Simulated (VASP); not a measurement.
# BeH2 (Fd-3m) in VASP: notebook

The runs below take BeH2 through single point, with PBE.

Program: VASP 6.6.1. These are calculated values, not measurements. Logs are shortened: lines on timing, memory, paths and dates and some standing lists are left out, and cuts for length are marked.

## Step 1: The cell of the first run

Symmetry: Fd-3m, No. 227, cubic system. The conventional cell has a = 6.508 Å, b = 6.508 Å, c = 6.508 Å, α = 90.00°, β = 90.00°, γ = 90.00°. Within 1.9 Å of Be (site symmetry -43m) lie 4 H at 1.41 Å. Within 1.9 Å of H (site symmetry -3m) lie 2 Be at 1.41 Å.

The cell was generated, and may not be a known phase.

## Step 2: Single point, PBE

INCAR

```
SYSTEM = BeH2
PREC = Accurate
ENCUT = 600
EDIFF = 1E-6
ISMEAR = 0
SIGMA = 0.02
LREAL = .False.
LASPH = .True.
NELM = 120
ALGO = Normal
ISIF = 2
LWAVE = .False.
LCHARG = .False.
GGA = PE
NBANDS = 13
GGA_COMPAT = .False.
```

KPOINTS

```
Automatic mesh
0
Gamma
  6 6 6
  0 0 0
```

POSCAR

```
BeH2
1.0
    0.0000000000      3.2539152000      3.2539152000
    3.2539152000      0.0000000000      3.2539152000
    3.2539152000      3.2539152000      0.0000000000
Be H
2 4
Direct
    0.0000000000      0.0000000000      0.0000000000
    0.2500000000      0.2500000000      0.2500000000
    0.1250000000      0.1250000000      0.1250000000
    0.1250000000      0.1250000000      0.6250000000
    0.1250000000      0.6250000000      0.1250000000
    0.6250000000      0.1250000000      0.1250000000
```

Potentials or basis: VASP PAW PBE potentials, release 64 (Be, H).

Started as:

```
$ cat potpaw_PBE.64/Be/POTCAR potpaw_PBE.64/H/POTCAR > POTCAR
$ mpirun -np 1 vasp_std > vasp.out
```

OUTCAR:

```text
SYSTEM = BeH2
   PREC = Accurate
   ENCUT = 600
   EDIFF = 1E-6
   ISMEAR = 0
   LREAL = .False.
   LASPH = .True.
   NELM = 120
   ISIF = 2
   GGA = PE

 ion  position               nearest neighbor table
   1  0.000  0.000  0.000-   3 1.41   4 1.41   5 1.41   6 1.41
   2  0.250  0.250  0.250-   3 1.41   4 1.41   5 1.41   6 1.41
   3  0.125  0.125  0.125-   1 1.41   2 1.41
   4  0.125  0.125  0.625-   1 1.41   2 1.41
   5  0.125  0.625  0.125-   1 1.41   2 1.41
   6  0.625  0.125  0.125-   1 1.41   2 1.41

  LATTYP: Found a face centered cubic cell.
 ALAT       =     6.5078304000

  Lattice vectors:

 A1 = (   0.0000000000,   3.2539152000,   3.2539152000)
 A2 = (   3.2539152000,   0.0000000000,   3.2539152000)
 A3 = (   3.2539152000,   3.2539152000,   0.0000000000)

Analysis of symmetry for initial positions (statically):
=====================================================================
 Subroutine PRICEL returns:
 Original cell was already a primitive cell.

 Routine SETGRP: Setting up the symmetry group for a
 face centered cubic supercell.

 Subroutine GETGRP returns: Found 48 space group operations
 (whereof 24 operations were pure point group operations)
 out of a pool of 48 trial point group operations.

The static configuration has the point symmetry T_d .
 The point group associated with its full space group is O_h .

Analysis of symmetry for dynamics (positions and initial velocities):
=====================================================================
 Subroutine PRICEL returns:
 Original cell was already a primitive cell.

 Routine SETGRP: Setting up the symmetry group for a
 face centered cubic supercell.

 Subroutine GETGRP returns: Found 48 space group operations
 (whereof 24 operations were pure point group operations)
 out of a pool of 48 trial point group operations.

The dynamic configuration has the point symmetry T_d .
 The point group associated with its full space group is O_h .

 Subroutine INISYM returns: Found 48 space group operations
 (whereof 24 operations are pure point group operations),
 and found     1 'primitive' translations

----------------------------------------------------------------------------------------

                                     Primitive cell

  volume of cell :      68.9047

  direct lattice vectors                    reciprocal lattice vectors
     0.000000000  3.253915200  3.253915200    -0.153661042  0.153661042  0.153661042
     3.253915200  0.000000000  3.253915200     0.153661042 -0.153661042  0.153661042
     3.253915200  3.253915200  0.000000000     0.153661042  0.153661042 -0.153661042

  length of vectors
     4.601731007  4.601731007  4.601731007     0.266148732  0.266148732  0.266148732

  position of ions in fractional coordinates (direct lattice)
     0.000000000  0.000000000  0.000000000
     0.250000000  0.250000000  0.250000000
     0.125000000  0.125000000  0.125000000
     0.125000000  0.125000000  0.625000000
     0.125000000  0.625000000  0.125000000
     0.625000000  0.125000000  0.125000000

  ion indices of the primitive-cell ions
   primitive index   ion index
                 1           1
                 2           2
                 3           3
                 4           4
                 5           5
                 6           6

----------------------------------------------------------------------------------------

 KPOINTS: Automatic mesh

Automatic generation of k-mesh.
 Grid dimensions read from file:
 generate k-points for:    6    6    6

 Generating k-lattice:

  Cartesian coordinates                     Fractional coordinates (reciprocal lattice)
    -0.025610174  0.025610174  0.025610174     0.166666667  0.000000000  0.000000000
     0.025610174 -0.025610174  0.025610174     0.000000000  0.166666667  0.000000000
     0.025610174  0.025610174 -0.025610174     0.000000000  0.000000000  0.166666667

  Length of vectors
     0.044358122  0.044358122  0.044358122

  Shift w.r.t. Gamma in fractional coordinates (k-lattice)
     0.000000000  0.000000000  0.000000000

 Subroutine IBZKPT returns following result:
 ===========================================

 Found     16 irreducible k-points:

 Following reciprocal coordinates:
            Coordinates               Weight
  0.000000  0.000000  0.000000      1.000000
  0.166667  0.000000  0.000000      8.000000
  0.333333  0.000000  0.000000      8.000000
  0.500000  0.000000  0.000000      4.000000
  0.166667  0.166667  0.000000      6.000000
  0.333333  0.166667  0.000000     24.000000
[... 8 lines left out ...]
 -0.333333  0.333333  0.166667     24.000000
 -0.333333  0.500000  0.166667     12.000000
   k-points           NKPTS =     16   k-points in BZ     NKDIM =     16   number of bands    NBANDS=     13
   number of dos      NEDOS =    301   number of ions     NIONS =      6
   total plane-waves  NPLWV =  64000
   dimension x,y,z NGX =    40 NGY =   40 NGZ =   40
   dimension x,y,z NGXF=    80 NGYF=   80 NGZF=   80
   ions per type =               2   4
   NGX,Y,Z   is equivalent  to a cutoff of  14.45, 14.45, 14.45 a.u.
   NGXF,Y,Z  is equivalent  to a cutoff of  28.90, 28.90, 28.90 a.u.
 SYSTEM =  BeH2
   PREC   = accura    normal or accurate (medium, high low for compatibility)
   ISTART =      0    job   : 0-new  1-cont  2-samecut
   ICHARG =      2    charge: 1-file 2-atom 10-const
   ISPIN  =      1    spin polarized calculation?
   LNONCOLLINEAR =      F non collinear calculations
   LSORBIT =      F    spin-orbit coupling
   LASPH  =      T    aspherical Exc in radial PAW
   ENCUT  =  600.0 eV  44.10 Ry    6.64 a.u.   9.19  9.19  9.19*2*pi/ulx,y,z
   NELM   =    120;   NELMIN=  2; NELMDL= -5     # of ELM steps
   EDIFF  = 0.1E-05   stopping-criterion for ELM
   LREAL  =      F    real-space projection
   EDIFFG = 0.1E-04   stopping-criterion for IOM
   NSW    =      0    number of steps for IOM
   IBRION =     -1    ionic relax: 0-MD 1-quasi-New 2-CG
   NFREE  =      0    steps in history (QN), initial steepest desc. (CG)
   ISIF   =      2    stress and relaxation
   ISYM   =      2    0-nonsym 1-usesym 2-fastsym
   POTIM  = 0.5000    time-step for ionic-motion
   TEBEG  =    0.0;   TEEND  =   0.0 temperature during run
   PSTRESS=    0.0 pullay stress
   NELECT =       8.0000    total number of electrons
   NUPDOWN=      -1.0000    fix difference up-down
   EMIN   =  10.00;   EMAX   =-10.00  energy-range for DOS
   EFERMI =   0.00;   METHOD = LEGACY
   ISMEAR =     0;   SIGMA  =   0.02  broadening in eV -4-tet -1-fermi 0-gaus
   EFERMI_NEDOS =   21; number of points for ismear=-14 and -15
   IALGO  =     38    algorithm
   IMIX   =      4    mixing-type and parameters
     AMIX     =   0.40;   BMIX     =  1.00
     AMIX_MAG =   1.60;   BMIX_MAG =  1.00
  volume/ion in A,a.u.               =      11.48        77.50
  Fermi-wavevector in a.u.,A,eV,Ry     =   0.798648  1.509225  8.678316  0.637838
  Thomas-Fermi vector in A             =   1.905599
   LORBIT       =      0    0 simple, 1 ext, 2 COOP (PROOUT), +10 PAW based schemes
   GGA     = PE    functional components
   LHFCALC =     F    Hartree Fock is set to
   AEXX    =    0.0000 exact exchange contribution
   IVDW    =     0    specifies the selected vdW correction
   LEPSILON=     F    determine dielectric tensor
   LRPA    =     F    only Hartree local field effects (RPA)
 non-spin polarized calculation
 Gauss-broadening in eV      SIGMA  =   0.02
  energy-cutoff  :      600.00
  volume of cell :       68.90
 maximum number of plane-waves:      2332
 NGX is ok and might be reduce to    40
   NGX = 19   NGY = 19   NGZ = 19

 number of electron       8.0000000 magnetization

 Free energy of the ion-electron system (eV)
  ---------------------------------------------------
  ext. energy  EPLUGINS =         0.00000000
  ---------------------------------------------------
  free energy    TOTEN  =       -21.05785306 eV

  energy without entropy =      -21.05785306  energy(sigma->0) =      -21.05785306

 E-fermi :  -4.1822     XC(G=0):  -6.3920

 val. band max:       -4.3073707412   @ k =   0.0000   0.0000   0.0000
 cond. band min:       2.4031442077   @ k =   0.3333   0.3333   0.0000
 fundamental gap:      6.7105149490
 Fermi energy:        -4.1821907834

 k-point     1 :       0.0000    0.0000    0.0000
  band No.  band energies     occupation
      1      -9.1188      2.00000
      2      -4.3074      2.00000
      3      -4.3074      2.00000
      4      -4.3074      2.00000
      5       3.1070      0.00000
      6       3.1070      0.00000
      7       3.1070      0.00000
      8       3.2183      0.00000
      9       5.9368      0.00000
     10       9.0239      0.00000
     11       9.0239      0.00000
     12      10.8131      0.00000
     13      10.8131      0.00000

 k-point     2 :       0.1667    0.0000    0.0000
  band No.  band energies     occupation
      1      -8.9396      2.00000
      2      -4.7763      2.00000
      3      -4.3670      2.00000
      4      -4.3670      2.00000
      5       2.8631      0.00000
      6       3.3705      0.00000
      7       3.3705      0.00000
      8       3.7103      0.00000
      9       6.5358      0.00000
     10       8.3353      0.00000
     11       8.3353      0.00000
     12      10.1095      0.00000
     13      12.3327      0.00000
[... 193 lines left out ...]
 k-point    15 :      -0.3333    0.3333    0.1667
  band No.  band energies     occupation
      1      -7.6051      2.00000
      2      -6.6312      2.00000
      3      -4.9550      2.00000
      4      -4.7417      2.00000
      5       3.4291      0.00000
      6       3.7801      0.00000
      7       4.8737      0.00000
      8       5.2851      0.00000
      9       5.5215      0.00000
     10       7.7990      0.00000
     11       8.9222      0.00000
     12      10.1726      0.00000
     13      12.0001      0.00000

 k-point    16 :      -0.3333    0.5000    0.1667
  band No.  band energies     occupation
      1      -7.1157      2.00000
      2      -7.1157      2.00000
      3      -4.9006      2.00000
      4      -4.9006      2.00000
      5       3.3792      0.00000
      6       3.3792      0.00000
      7       5.2177      0.00000
      8       5.2177      0.00000
      9       6.9068      0.00000
     10       6.9068      0.00000
     11       9.3472      0.00000
     12       9.3472      0.00000
     13      12.7772      0.00000

------------------------ aborting loop because EDIFF is reached ----------------------------------------

  FORCE on cell =-STRESS in cart. coord.  units (eV):
  Direction    XX          YY          ZZ          XY          YZ          ZX
  --------------------------------------------------------------------------------------
  -------------------------------------------------------------------------------------
  Total        0.0291243      0.0291243      0.0291243     -0.0000000     -0.0000000      0.0000000
  in kB        0.6772015      0.6772015      0.6772015     -0.0000000     -0.0000000      0.0000000
  external PRESSURE =       0.6772015 kB  Pullay stress =       0.0000000 kB

 VOLUME and BASIS-vectors are now :
 -----------------------------------------------------------------------------
  energy-cutoff  :      600.00
  volume of cell :       68.90
      direct lattice vectors                 reciprocal lattice vectors
     0.000000000  3.253915200  3.253915200    -0.153661042  0.153661042  0.153661042
     3.253915200  0.000000000  3.253915200     0.153661042 -0.153661042  0.153661042
     3.253915200  3.253915200  0.000000000     0.153661042  0.153661042 -0.153661042

 POSITION                                       TOTAL-FORCE (eV/Angst)
 -----------------------------------------------------------------------------------
      0.00000      0.00000      0.00000        -0.000000     -0.000000     -0.000000
      1.62696      1.62696      1.62696         0.000000      0.000000     -0.000000
      0.81348      0.81348      0.81348        -0.000000     -0.000000      0.000000
      2.44044      2.44044      0.81348        -0.000000     -0.000000      0.000000
      2.44044      0.81348      2.44044        -0.000000     -0.000000      0.000000
      0.81348      2.44044      2.44044        -0.000000     -0.000000      0.000000
 -----------------------------------------------------------------------------------
    total drift:                                0.000000      0.000000      0.000000

  FREE ENERGIE OF THE ION-ELECTRON SYSTEM (eV)
  ---------------------------------------------------
  free  energy   TOTEN  =       -21.0578530581 eV

  energy  without entropy=      -21.0578530581  energy(sigma->0) =      -21.05785306
```

Run time: 39 s. Hardware: 1 thread of Intel Xeon 8481C, shared host; peak memory 0.22 GiB.

What came out:

- Free energy: -21.0579 eV
- Pressure: 0.1 GPa
- Band gap on the k mesh: 6.71 eV (least direct gap 6.94 eV)

A k mesh can miss the band edges.

## Step 3: Single point, PBE

INCAR

```
SYSTEM = BeH2
ALGO = Normal ; EDIFF = 1E-6
ENCUT = 600 ; GGA = PE
GGA_COMPAT = .FALSE. ; ISIF = 2
ISMEAR = 0 ; LASPH = .TRUE.
LCHARG = .FALSE. ; LREAL = .FALSE.
LWAVE = .FALSE. ; NBANDS = 13
NELM = 120 ; PREC = Accurate
SIGMA = 0.1
```

KPOINTS

```
k-points
0
G
  4 4 4
  0 0 0
```

POSCAR is that of step 2.

Potentials or basis: VASP PAW PBE potentials, release 64 (Be, H).

Started as:

```
$ cat potpaw_PBE.64/Be/POTCAR potpaw_PBE.64/H/POTCAR > POTCAR
$ mpirun -np 1 vasp_std > vasp.out
```

Wall time 16 s (1 thread of Intel Xeon 8481C, shared host); peak memory 0.22 GiB.

Results (log left out):

```yaml
Free_energy: -21.0573 eV
Pressure: 0.1 GPa
Band_gap_on_the_k_mesh: 6.71 eV (least direct gap 6.94 eV)
```

Levels at points of the mesh, in eV from the valence-band top:
| k point | band 2 | band 3 | band 4 | band 5 | band 6 | band 7 |
| --- | --- | --- | --- | --- | --- | --- |
| (0.00, 0.00, 0.00) | 0.00 | 0.00 | 0.00 | 7.41 | 7.41 | 7.41 |
| (0.50, 0.00, 0.00) | -2.06 | -0.23 | -0.23 | 6.71 | 8.37 | 8.37 |
| (0.50, 0.50, 0.00) | -2.83 | -0.53 | -0.53 | 7.02 | 7.02 | 10.85 |
